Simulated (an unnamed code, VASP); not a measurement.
## CaIn2Re2: VASP beside the unnamed code

```
In Re Ca
1.0
     3.97899    0.00000    0.00000
    -1.98950    3.44591    0.00000
     0.00000    0.00000   17.00293
In Re Ca
4 4 2
Direct
  0.33333 0.66667 0.16922
  0.66667 0.33333 0.66922
  0.33333 0.66667 0.33078
  0.66667 0.33333 0.83078
  0.33333 0.66667 0.58907
  0.66667 0.33333 0.08907
  0.33333 0.66667 0.91093
  0.66667 0.33333 0.41093
  0.00000 0.00000 0.00000
  0.00000 0.00000 0.50000
```

Alike in both runs: functional PBE; k mesh 10 × 10 × 2; no spin polarisation.

The unnamed code relaxed the structure, and its values are those at the end. VASP's run is a single point on that final structure, the one shown.

|  | VASP | unnamed code |
| --- | --- | --- |
| version | VASP 6.6.1 | unnamed code |
| potentials or method | VASP PAW PBE potentials, release 64 (In_d, Re, Ca_sv) | PAW plane waves |
| plane-wave cutoff (eV) | 520 | 420 |
| occupations | fermi-dirac, width 0.1 eV | fermi-dirac |
| valence electrons in the cell | 100 | 132 |

```csv
,VASP,unnamed code,unnamed code less VASP
pressure (GPa),7.5,7.5,-0.05
rms of the force components (eV/Å),0.006,0.000,-0.0059
```

VASP's potentials hold 100 valence electrons a cell and the unnamed code's 132, so a difference there can come from the potentials and not from the codes. The unnamed code's warnings: stress scf threshold loose, structure snapped to symmetry.

Spin-orbit coupling is off throughout.
